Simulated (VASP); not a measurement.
# Si27PbC26 (a cell with a defect) in VASP: electric field gradients with PBE

Aim: the electric field gradients of Si27PbC26 (a cell with a defect) with PBE.

All numbers are computed with VASP 6.6.1; they aren't measurements. Logs are shortened: lines on timing, memory, paths and dates and some standing lists are left out, and cuts for length are marked.

## Step 1: The cell of the first run

The cell holds a defect, 54 atoms: a = 9.245 Å, b = 9.245 Å, c = 9.245 Å, α = 60.00°, β = 60.00°, γ = 60.00°.

## Step 2: Electric field gradients, PBE

File INCAR:

```
SYSTEM = Si27PbC26
PREC = Accurate
ENCUT = 520
EDIFF = 1E-8
ISMEAR = -1
SIGMA = 0.01
LREAL = Auto
LASPH = .TRUE.
NELM = 80
ALGO = Normal
ISIF = 2
LWAVE = .FALSE.
LCHARG = .FALSE.
GGA = PE
LEFG = .TRUE.
NELECT = 228.0
NBANDS = 146
```

File KPOINTS:

```
Automatic mesh
0
G
  3 3 3
  0 0 0
```

File POSCAR:

```
Si27PbC26
1.0
    0.0000000000      6.5370000000      6.5370000000
    6.5370000000      0.0000000000      6.5370000000
    6.5370000000      6.5370000000      0.0000000000
Si Pb C
27 1 26
Direct
    0.0000000000      0.0000000000      0.0000000000
    0.0000000000      0.0000000000      0.3333333333
    0.0000000000      0.0000000000      0.6666666667
    0.0000000000      0.3333333333      0.0000000000
    0.0000000000      0.3333333333      0.3333333333
    0.0000000000      0.3333333333      0.6666666667
    0.0000000000      0.6666666667      0.0000000000
    0.0000000000      0.6666666667      0.3333333333
    0.0000000000      0.6666666667      0.6666666667
    0.3333333333      0.0000000000      0.0000000000
    0.3333333333      0.0000000000      0.3333333333
    0.3333333333      0.0000000000      0.6666666667
    0.3333333333      0.3333333333      0.0000000000
    0.3333333333      0.3333333333      0.3333333333
    0.3333333333      0.3333333333      0.6666666667
    0.3333333333      0.6666666667      0.0000000000
    0.3333333333      0.6666666667      0.3333333333
    0.3333333333      0.6666666667      0.6666666667
    0.6666666667      0.0000000000      0.0000000000
    0.6666666667      0.0000000000      0.3333333333
    0.6666666667      0.0000000000      0.6666666667
    0.6666666667      0.3333333333      0.0000000000
    0.6666666667      0.3333333333      0.3333333333
    0.6666666667      0.3333333333      0.6666666667
    0.6666666667      0.6666666667      0.0000000000
    0.6666666667      0.6666666667      0.3333333333
    0.6666666667      0.6666666667      0.6666666667
    0.0833333333      0.0833333333      0.0833333333
    0.0833333333      0.0833333333      0.4166666667
    0.0833333333      0.0833333333      0.7500000000
    0.0833333333      0.4166666667      0.0833333333
    0.0833333333      0.4166666667      0.4166666667
    0.0833333333      0.4166666667      0.7500000000
    0.0833333333      0.7500000000      0.0833333333
    0.0833333333      0.7500000000      0.4166666667
    0.0833333333      0.7500000000      0.7500000000
    0.4166666667      0.0833333333      0.0833333333
    0.4166666667      0.0833333333      0.4166666667
    0.4166666667      0.0833333333      0.7500000000
    0.4166666667      0.4166666667      0.0833333333
    0.4166666667      0.4166666667      0.4166666667
    0.4166666667      0.4166666667      0.7500000000
    0.4166666667      0.7500000000      0.0833333333
    0.4166666667      0.7500000000      0.4166666667
    0.4166666667      0.7500000000      0.7500000000
    0.7500000000      0.0833333333      0.0833333333
    0.7500000000      0.0833333333      0.4166666667
    0.7500000000      0.0833333333      0.7500000000
    0.7500000000      0.4166666667      0.0833333333
    0.7500000000      0.4166666667      0.4166666667
    0.7500000000      0.4166666667      0.7500000000
    0.7500000000      0.7500000000      0.0833333333
    0.7500000000      0.7500000000      0.4166666667
    0.7500000000      0.7500000000      0.7500000000
```

Potentials or basis: VASP PAW PBE potentials, release 64 (Si, Pb_d, C).

The run is started by

```bash
$ cat potpaw_PBE.64/Si/POTCAR potpaw_PBE.64/Pb_d/POTCAR potpaw_PBE.64/C/POTCAR > POTCAR
$ mpirun -np 1 vasp_std > vasp.out
```

OUTCAR:

```text
SYSTEM = Si27PbC26
   PREC = Accurate
   ENCUT = 520
   EDIFF = 1E-8
   ISMEAR = -1
   LREAL = Auto
   LASPH = .TRUE.
   NELM = 80
   ISIF = 2
   GGA = PE
   NELECT = 228.0

 ion  position               nearest neighbor table
   1  0.000  0.000  0.000-  28 1.89  30 1.89  34 1.89  46 1.89   7 3.08   8 3.08  10 3.08  12 3.08
                            16 3.08  19 3.08  20 3.08  22 3.08   2 3.08   3 3.08   4 3.08   6 3.08
   2  0.000  0.000  0.333-  28 1.89  29 1.89  35 1.89  47 1.89  10 3.08  11 3.08  17 3.08  20 3.08
                            23 3.08   1 3.08   4 3.08   5 3.08   8 3.08  21 3.08   9 3.08   3 3.08
   3  0.000  0.000  0.667-  30 1.89  29 1.89  36 1.89  48 1.89  12 3.08  18 3.08  19 3.08  21 3.08
                            24 3.08   1 3.08   6 3.08   7 3.08   9 3.08  11 3.08   5 3.08   2 3.08
   4  0.000  0.333  0.000-  28 1.89  31 1.89  33 1.89  49 1.89  10 3.08  13 3.08  15 3.08  22 3.08
                            23 3.08   1 3.08   2 3.08   5 3.08   6 3.08   9 3.08  25 3.08   7 3.08
   5  0.000  0.333  0.333-  29 1.89  31 1.89  50 1.89  32 1.89  14 3.08  23 3.08   2 3.08   4 3.08
                            11 3.08  13 3.08   3 3.08   7 3.08  24 3.08  26 3.08   6 3.08   8 3.08
   6  0.000  0.333  0.667-  30 1.89  32 1.89  33 1.89  51 1.89  15 3.08  22 3.08  24 3.08   1 3.08
                             3 3.08   4 3.08  12 3.08  14 3.08  27 3.08   8 3.08   9 3.08   5 3.08
   7  0.000  0.667  0.000-  34 1.89  31 1.89  36 1.89  52 1.89  16 3.08  18 3.08  19 3.08  25 3.08
                            26 3.08   1 3.08   3 3.08   8 3.08   9 3.08  13 3.08   5 3.08   4 3.08
   8  0.000  0.667  0.333-  32 1.89  34 1.89  35 1.89  53 1.89  17 3.08  20 3.08  26 3.08   1 3.08
                             2 3.08   7 3.08  16 3.08  14 3.08  27 3.08   5 3.08   9 3.08   6 3.08
   9  0.000  0.667  0.667-  36 1.89  35 1.89  33 1.89  54 1.89  25 3.08  27 3.08   3 3.08   7 3.08
[... 51 lines left out ...]
  41  0.417  0.417  0.417-  15 1.89  17 1.89  23 1.89  14 1.89
  42  0.417  0.417  0.750-  13 1.89  18 1.89  24 1.89  15 1.89
  43  0.417  0.750  0.083-  10 1.89  16 1.89  17 1.89  25 1.89  28 3.08
  44  0.417  0.750  0.417-  11 1.89  18 1.89  26 1.89  17 1.89
  45  0.417  0.750  0.750-  12 1.89  16 1.89  18 1.89  27 1.89
  46  0.750  0.083  0.083-  19 1.89   1 1.89  20 1.89  22 1.89  28 3.08
  47  0.750  0.083  0.417-   2 1.89  20 1.89  21 1.89  23 1.89  28 3.08
  48  0.750  0.083  0.750-  21 1.89  19 1.89   3 1.89  24 1.89
  49  0.750  0.417  0.083-   4 1.89  22 1.89  23 1.89  25 1.89  28 3.08
  50  0.750  0.417  0.417-   5 1.89  24 1.89  26 1.89  23 1.89
  51  0.750  0.417  0.750-   6 1.89  22 1.89  24 1.89  27 1.89
  52  0.750  0.750  0.083-  25 1.89  19 1.89   7 1.89  26 1.89
  53  0.750  0.750  0.417-   8 1.89  20 1.89  26 1.89  27 1.89
  54  0.750  0.750  0.750-  27 1.89  21 1.89  25 1.89   9 1.89

  LATTYP: Found a face centered cubic cell.
 ALAT       =    13.0740000000

  Lattice vectors:

 A1 = (   0.0000000000,   6.5370000000,   6.5370000000)
 A2 = (   6.5370000000,   0.0000000000,   6.5370000000)
 A3 = (   6.5370000000,   6.5370000000,   0.0000000000)

Analysis of symmetry for initial positions (statically):
=====================================================================
 Subroutine PRICEL returns:
 Original cell was already a primitive cell.

 Routine SETGRP: Setting up the symmetry group for a
 face centered cubic supercell.

 Subroutine GETGRP returns: Found 24 space group operations
 (whereof  6 operations were pure point group operations)
 out of a pool of 48 trial point group operations.

The static configuration has the point symmetry C_3v.
 The point group associated with its full space group is T_d .

Analysis of symmetry for dynamics (positions and initial velocities):
=====================================================================
 Subroutine PRICEL returns:
 Original cell was already a primitive cell.

 Routine SETGRP: Setting up the symmetry group for a
 face centered cubic supercell.

 Subroutine GETGRP returns: Found 24 space group operations
 (whereof  6 operations were pure point group operations)
 out of a pool of 48 trial point group operations.

The dynamic configuration has the point symmetry C_3v.
 The point group associated with its full space group is T_d .

 Subroutine INISYM returns: Found 24 space group operations
 (whereof  6 operations are pure point group operations),
 and found     1 'primitive' translations

----------------------------------------------------------------------------------------

                                     Primitive cell
[... 197 lines left out ...]
  Thomas-Fermi vector in A             =   2.349739
   LORBIT       =      0    0 simple, 1 ext, 2 COOP (PROOUT), +10 PAW based schemes
   GGA     = PE    functional components
   LHFCALC =     F    Hartree Fock is set to
   AEXX    =    0.0000 exact exchange contribution
   IVDW    =     0    specifies the selected vdW correction
   LEPSILON=     F    determine dielectric tensor
   LRPA    =     F    only Hartree local field effects (RPA)
 non-spin polarized calculation
  energy-cutoff  :      520.00
  volume of cell :      558.68
 maximum number of plane-waves:     15070
 NGX is ok and might be reduce to    70

 number of electron     228.0000000 magnetization

 Free energy of the ion-electron system (eV)
  ---------------------------------------------------
  ext. energy  EPLUGINS =         0.00000000
  ---------------------------------------------------
  free energy    TOTEN  =      -354.69011298 eV

  energy without entropy =     -354.68184395  energy(sigma->0) =     -354.68597846

 E-fermi :  10.9739     XC(G=0): -11.5330

 val. band max:       10.9714342093   @ k =   0.3333   0.0000   0.0000
 cond. band min:      11.0302949951   @ k =   0.3333   0.0000   0.0000
 fundamental gap:      0.0588607858
 Fermi energy:        10.9738746259

 k-point     1 :       0.0000    0.0000    0.0000
  band No.  band energies     occupation
      1     -11.6675      2.00000
      2     -11.6675      2.00000
      3     -11.6675      2.00000
      4     -10.9808      2.00000
      5     -10.9808      2.00000
      6      -7.3717      2.00000
[... 505 lines left out ...]
    125      13.6183      0.00000
    126      13.6696      0.00000
 [bands above 126 left out]

------------------------ aborting loop because EDIFF is reached ----------------------------------------

  FORCE on cell =-STRESS in cart. coord.  units (eV):
  Direction    XX          YY          ZZ          XY          YZ          ZX
  --------------------------------------------------------------------------------------
  -------------------------------------------------------------------------------------
  Total       97.4936185     97.4936185     97.4936185      0.0000000     -0.0000000      0.0000000
  in kB      279.5897987    279.5897987    279.5897987      0.0000000     -0.0000000      0.0000000
  external PRESSURE =     279.5897987 kB  Pullay stress =       0.0000000 kB

 VOLUME and BASIS-vectors are now :
 -----------------------------------------------------------------------------
  energy-cutoff  :      520.00
  volume of cell :      558.68
      direct lattice vectors                 reciprocal lattice vectors
     0.000000000  6.537000000  6.537000000    -0.076487685  0.076487685  0.076487685
     6.537000000  0.000000000  6.537000000     0.076487685 -0.076487685  0.076487685
     6.537000000  6.537000000  0.000000000     0.076487685  0.076487685 -0.076487685

 POSITION                                       TOTAL-FORCE (eV/Angst)
 -----------------------------------------------------------------------------------
      0.00000      0.00000      0.00000       -12.695001    -12.695001    -12.695001
      2.17900      2.17900      0.00000        12.695001     12.695001    -12.695001
      4.35800      4.35800      0.00000         0.000000      0.000000      0.182248
      2.17900      0.00000      2.17900        12.695001    -12.695001     12.695001
      4.35800      2.17900      2.17900         0.121092      0.014255      0.014255
      6.53700      4.35800      2.17900        -0.014255     -0.121092      0.014255
[... 46 lines left out ...]
      7.62650      7.62650      9.80550         0.000000      0.000000     -0.009075
      9.80550      9.80550      9.80550         0.007533      0.007533      0.007533
 -----------------------------------------------------------------------------------
    total drift:                                0.000005      0.000005      0.000005

  FREE ENERGIE OF THE ION-ELECTRON SYSTEM (eV)
  ---------------------------------------------------
  free  energy   TOTEN  =      -354.6901129750 eV

  energy  without entropy=     -354.6818439533  energy(sigma->0) =     -354.68597846

 Electric field gradients (V/A^2)
---------------------------------------------------------------------
 ion       V_xx      V_yy      V_zz      V_xy      V_xz      V_yz
---------------------------------------------------------------------
   1       0.000     0.000    -0.000   -31.302   -31.302   -31.302
   2       0.000     0.000    -0.000   -31.302    31.302    31.302
   3       0.580     0.580    -1.160    -0.552    -0.000    -0.000
   4       0.000    -0.000     0.000    31.302   -31.302    31.302
   5      -0.619     0.310     0.310    -0.223    -0.223     0.144
   6       0.310    -0.619     0.310    -0.223    -0.144     0.223
[... 46 lines left out ...]
  53      -0.105    -0.105     0.210    -0.079     0.000     0.000
  54       0.000     0.000     0.000    -0.033    -0.033    -0.033
---------------------------------------------------------------------

 Electric field gradients after diagonalization (V/A^2)
 (convention: |V_zz| > |V_xx| > |V_yy|)
----------------------------------------------------------------------
 ion       V_xx      V_yy      V_zz     asymmetry (V_yy - V_xx)/ V_zz
----------------------------------------------------------------------
   1      31.302    31.302   -62.605       0.000
   2      31.302    31.302   -62.605       0.000
   3       1.132     0.028    -1.160       0.952
   4      31.302    31.302   -62.605       0.000
   5       0.539     0.166    -0.705       0.530
   6       0.539     0.166    -0.705       0.530
[... 46 lines left out ...]
  53      -0.184    -0.026     0.210       0.751
  54       0.033     0.033    -0.065       0.000
----------------------------------------------------------------------

           NMR quadrupolar parameters

 Cq : quadrupolar parameter    Cq=e*Q*V_zz/h
 eta: asymmetry parameters     (V_yy - V_xx)/ V_zz
 Q  : nuclear electric quadrupole moment in mb (millibarn)
----------------------------------------------------------------------
 ion       Cq(MHz)       eta       Q (mb)
----------------------------------------------------------------------
   1      -0.151       0.000       1.000
   2      -0.151       0.000       1.000
   3      -0.003       0.952       1.000
   4      -0.151       0.000       1.000
   5      -0.002       0.530       1.000
   6      -0.002       0.530       1.000
[... 46 lines left out ...]
  53       0.001       0.751       1.000
  54      -0.000       0.000       1.000
----------------------------------------------------------------------
```

Wall time 20 min (1 thread of Intel Xeon (Emerald Rapids), shared host); peak memory 0.81 GiB.

Results:

```
Free energy                             : -354.6901 eV
Largest force                           : 21.988 eV/Å
Largest electric field gradient by atom : Si -62.6, -1.2, -0.7, +0.0, -0.1 (each value once); Pb -0.0; C -2.2, -0.2, -0.1, +0.2 (each value once) V/Å²
```

Forces in eV/Å, atoms in the order of the input:
```
Si  -12.695 -12.695 -12.695
Si   12.695  12.695 -12.695
Si    0.000   0.000   0.182
Si   12.695 -12.695  12.695
Si    0.121   0.014   0.014
Si   -0.014  -0.121   0.014
Si    0.000   0.182   0.000
Si   -0.014   0.014  -0.121
Si   -0.182   0.000   0.000
Si  -12.695  12.695  12.695
Si    0.014   0.121   0.014
Si   -0.121  -0.014   0.014
Si    0.014   0.014   0.121
Si    0.000   0.000   0.000
Si   -0.014  -0.014   0.121
Si   -0.121   0.014  -0.014
Si   -0.014   0.121  -0.014
Si    0.059  -0.059  -0.059
Si    0.182   0.000   0.000
Si    0.014  -0.014  -0.121
Si    0.000  -0.182   0.000
Si    0.014  -0.121  -0.014
Si    0.121  -0.014  -0.014
Si   -0.059   0.059  -0.059
Si    0.000   0.000  -0.182
Si   -0.059  -0.059   0.059
Si    0.059   0.059   0.059
Pb    0.000   0.000   0.000
C     0.309   0.309  -0.147
C    -0.309  -0.309  -0.147
C     0.309  -0.147   0.309
C    -0.030   0.030   0.030
C     0.147  -0.309   0.309
C    -0.309  -0.147  -0.309
C     0.147   0.309  -0.309
C     0.008  -0.008  -0.008
C    -0.147   0.309   0.309
C     0.030  -0.030   0.030
C    -0.309   0.147   0.309
C     0.030   0.030  -0.030
C    -0.030  -0.030  -0.030
C     0.000   0.000   0.009
C    -0.309   0.309   0.147
C     0.000   0.009   0.000
C    -0.009   0.000   0.000
C    -0.147  -0.309  -0.309
C     0.309   0.147  -0.309
C    -0.008   0.008  -0.008
C     0.309  -0.309   0.147
C     0.009   0.000   0.000
C     0.000  -0.009   0.000
C    -0.008  -0.008   0.008
C     0.000   0.000  -0.009
C     0.008   0.008   0.008
```

Levels at points of the mesh, in eV from the Fermi level:
```csv
k point,band 111,band 112,band 113,band 114,band 115,band 116,band 117,band 118
"(0.00, 0.00, 0.00)",-2.11,-2.11,-2.11,0.09,0.09,0.09,0.12,0.12
```

Electric field gradients, principal values (V/Å²):
```
 atom   least  middle  greatest (by size)
 1 Si  31.302  31.302             -62.605
 2 Si  31.302  31.302             -62.605
 3 Si   0.028   1.132              -1.160
 4 Si  31.302  31.302             -62.605
 5 Si   0.166   0.539              -0.705
 6 Si   0.166   0.539              -0.705
 7 Si   0.028   1.132              -1.160
 8 Si   0.166   0.539              -0.705
 9 Si   0.028   1.132              -1.160
10 Si  31.302  31.302             -62.605
11 Si   0.166   0.539              -0.705
12 Si   0.166   0.539              -0.705
13 Si   0.166   0.539              -0.705
14 Si   0.000   0.000               0.000
15 Si   0.166   0.539              -0.705
16 Si   0.166   0.539              -0.705
17 Si   0.166   0.539              -0.705
18 Si   0.035   0.035              -0.071
19 Si   0.028   1.132              -1.160
20 Si   0.166   0.539              -0.705
21 Si   0.028   1.132              -1.160
22 Si   0.166   0.539              -0.705
23 Si   0.166   0.539              -0.705
24 Si   0.035   0.035              -0.071
25 Si   0.028   1.132              -1.160
26 Si   0.035   0.035              -0.071
27 Si   0.035   0.035              -0.071
28 Pb   0.000   0.000              -0.001
 29 C   0.515   1.669              -2.184
 30 C   0.515   1.669              -2.184
 31 C   0.515   1.669              -2.184
 32 C   0.112   0.112              -0.224
 33 C   0.515   1.669              -2.184
 34 C   0.515   1.669              -2.184
 35 C   0.515   1.669              -2.184
 36 C   0.032   0.034              -0.066
 37 C   0.515   1.669              -2.184
 38 C   0.112   0.112              -0.224
 39 C   0.515   1.669              -2.184
 40 C   0.112   0.112              -0.224
 41 C   0.112   0.112              -0.224
 42 C  -0.025  -0.184               0.210
 43 C   0.515   1.669              -2.184
 44 C  -0.025  -0.184               0.210
 45 C  -0.026  -0.184               0.210
 46 C   0.515   1.669              -2.184
 47 C   0.515   1.669              -2.184
 48 C   0.032   0.034              -0.066
 49 C   0.515   1.669              -2.184
 50 C  -0.025  -0.184               0.210
 51 C  -0.026  -0.184               0.210
 52 C   0.032   0.034              -0.066
 53 C  -0.026  -0.184               0.210
 54 C   0.033   0.033              -0.065
```

Caveat: the cell carries a net charge on a neutralising background, which shifts energy and pressure; the cell is charged against a uniform background, so pressure and absolute levels hang on convention; without QUAD_EFG the Cq values of the log hold for a quadrupole moment of 1 mb, not for the nuclei; spin-orbit coupling is left out, which moves the levels of the heavy elements.
